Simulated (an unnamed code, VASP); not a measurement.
## Two plane-wave programs on SiGe

```
CELL_PARAMETERS angstrom
3.96863 0.00000 0.00000
-1.98431 3.43693 0.00000
0.00000 0.00000 6.55576
ATOMIC_POSITIONS crystal
Si 0.66667 0.33333 0.87455
Si 0.33333 0.66667 0.37455
Ge 0.66667 0.33333 0.48493
Ge 0.33333 0.66667 0.98493
```

Alike in both runs: task single point; functional PBEsol; k mesh 12 × 12 × 6; occupations gaussian, width 0.03 eV; no spin polarisation.

|  | VASP | unnamed code |
| --- | --- | --- |
| version | VASP 6.6.1 | unnamed code |
| potentials or method | VASP PAW PBE potentials, release 64 (Si, Ge_d) | scalar-relativistic, plane waves, PAW |
| plane-wave cutoff (eV) | 520 | 420 |
| valence electrons in the cell | 36 | 36 |

```csv
,VASP,unnamed code,unnamed code less VASP
gap on the k mesh at the Fermi level (eV),none,none,-
pressure (GPa),-3.4,-3.4,0.00
"traceless stress, the component that is largest in VASP (GPa)",-2.56,-2.57,-0.015
rms of the force components (eV/Å),0.536,0.537,+0.0004
```

VASP's potentials were made for PBE, not for PBEsol, and the unnamed code warns of the same on its side. Atom by atom the forces differ by 0.000 eV/Å (rms over components). A gap of «none» marks a metal or a gap that the smearing closes.

How long it took:

- unnamed code: 14 s of wall time on 1 thread of an Intel Xeon Platinum 8259CL (Skylake/Cascade Lake), started by `dft run input.yaml --threads 1 --pin off --max-ram 2048MiB --backend cpu --events-out ev --progress --plain --runs-dir out`.

Each time is that of a single run on a shared host, so it is rough. A time includes anything else that the run computed. The unnamed code was a development build.
